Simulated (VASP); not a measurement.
Input of a VASP 6.6.1 run:

INCAR

```
  ALGO = Normal
  EDIFF = 1E-6
  ENCUT = 600
  GGA = CA
  GGA_COMPAT = F
  ISIF = 2
  ISMEAR = -1
  LASPH = T
  LCHARG = F
  LREAL = F
  LWAVE = F
  NBANDS = 11
  NELM = 120
  PREC = Accurate
  SIGMA = 0.1
```

KPOINTS

```
k-points
0
Gamma
  21 21 21
```

POSCAR

```
C
1.0
    1.2224570012      0.7057860443      3.3258920555
   -1.2224570012      0.7057860443      3.3258920555
    0.0000000000     -1.4115715918      3.3258921609
C
2
Direct
    0.8333943719      0.8333943719      0.8333943719
    0.1666056281      0.1666056281      0.1666056281
```

Potentials or basis: VASP PAW LDA potentials, release 64 (C).

Run with:

```bash
$ cat potpaw_LDA.64/C/POTCAR > POTCAR
$ mpirun -np 1 vasp_std > vasp.out
```

Question: Estimate the pressure.

Answer: 0.3 GPa.

Stress tensor (GPa, compression positive):
```
 0.68  0.00  0.00
 0.00  0.68  0.00
 0.00  0.00 -0.41
```

Time and hardware: the LDA single point behind this (2 atoms in its input) took 8.6 min (wall time) on one MPI rank of virtual AMD Turin. The host was shared with other jobs, which can slow a run.
